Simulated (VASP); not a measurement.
Input of a VASP 6.6.1 run:

File INCAR:

```
ALGO     = Normal         # electronic algorithm
EDIFF    = 1E-6           # SCF threshold, eV
ENCUT    = 520            # plane-wave cutoff, eV
GGA      = PE             # functional
GGA_COMPAT= F            
ISIF     = 2              # what is computed and relaxed
ISMEAR   = -1             # smearing method
ISPIN    = 2              # spin polarisation
LASPH    = T              # aspherical terms in the spheres
LCHARG   = F              # write CHGCAR
LMAXMIX  = 4              # l up to which the mixer works
LORBIT   = 11             # projections on sites
LREAL    = F              # projectors in reciprocal space
LWAVE    = F              # write WAVECAR
MAGMOM   = -0.01 0 0 0 0 0 0 0 0 0 0 0 0.01 0.05 0.51 0.01 0 0 0 0.38 0 0 0 0 0.06 # initial moments
NBANDS   = 114            # bands
NELM     = 200            # most SCF steps
NUPDOWN  = 1.0            # fixed moment
PREC     = Accurate       # precision mode
SIGMA    = 0.01           # smearing width, eV
```

KPOINTS

```
k-points
0
Gamma
  1 1 1
```

The input POSCAR:

```
Hf8O16F
1.0
   -3.6047748000      3.6047748000      5.2647067900
    3.6047748000     -3.6047748000      5.2647067900
    3.6047748000      3.6047748000     -5.2647067900
Hf O F
8 16 1
Direct
    0.0073225447     -0.0480434659      0.4232988424
   -0.0598961820      0.4680860376     -0.0771357478
    0.4351008876     -0.0590173580     -0.0751148172
    0.5027089512      0.4935171148      0.4650796771
   -0.0349200473     -0.0404656087     -0.0634856580
   -0.0002972706      0.4724151996      0.4813754246
    0.4818681517     -0.0025410269      0.4476820577
    0.5133232546      0.4561098331     -0.0032902194
   -0.0256712899      0.2677822707      0.6230558425
    0.1394784950      0.8021508206      0.2087951514
    0.6347661299      0.3080821995      0.2060644676
    0.6734533531      0.8288494683      0.8747062369
    0.3665994470      0.1042859732      0.7091505411
    0.5688039703      0.7126322338      0.3886504921
    1.0479806528      0.1765553421      0.3092373482
    0.8703990068      0.6056072922      0.7085892023
    0.2605561346      0.6068964941      0.4991895749
    0.0817202186      0.8865804834      0.7012174519
    0.5845531996      0.3791468868      0.7036016508
    0.6762687887      0.9652771340      0.2926426916
    0.3389092260      0.0998597575      0.1996428459
    0.3112055599      0.6317164279      0.8885444106
    0.8134940413      0.1543969737      0.8309080778
    0.8458133619      0.5981317314      0.2014926147
    0.2391535697      0.3732265776      0.0612127004
```

Potentials or basis: VASP PAW PBE potentials, release 64 (Hf_pv, O, F).

Command:

```sh
$ cat potpaw_PBE.64/Hf_pv/POTCAR potpaw_PBE.64/O/POTCAR potpaw_PBE.64/F/POTCAR > POTCAR
$ mpirun -np 1 vasp_gam > vasp.out
```

Problem. Estimate the pressure.

Solution. 0.6 GPa.

Problem. What does it give for the largest force?

Solution. 0.093 eV/Å.

Forces in eV/Å, atoms in the order of the input:
```
Hf   0.019  0.019  0.029
Hf  -0.055 -0.053 -0.019
Hf  -0.016  0.014 -0.023
Hf   0.046 -0.007  0.059
Hf   0.010 -0.027 -0.065
Hf  -0.003  0.065 -0.038
Hf  -0.018 -0.006  0.035
Hf  -0.013  0.061 -0.023
O    0.006  0.006  0.000
O    0.038  0.003 -0.044
O    0.022 -0.043  0.051
O    0.025 -0.054  0.042
O    0.018 -0.040  0.000
O    0.015 -0.041 -0.054
O    0.009 -0.066 -0.014
O    0.005  0.002  0.001
O   -0.016  0.070 -0.059
O    0.010  0.040  0.019
O   -0.043  0.030  0.057
O    0.005  0.003 -0.006
O   -0.045  0.040 -0.039
O   -0.075  0.018  0.021
O   -0.035  0.014  0.038
O    0.002 -0.065  0.013
F    0.088  0.016  0.020
```

Caveat: the k points lie up to 1.06 Å⁻¹ apart, too coarse for converged energies, forces and pressures; the total moment is fixed, so each spin has its own Fermi level and the state may be an excited one.

The PBE single point behind this (25 atoms in its input) took 4.7 min on one MPI rank of Intel Xeon 8481C. The host was shared, so the time is rough.
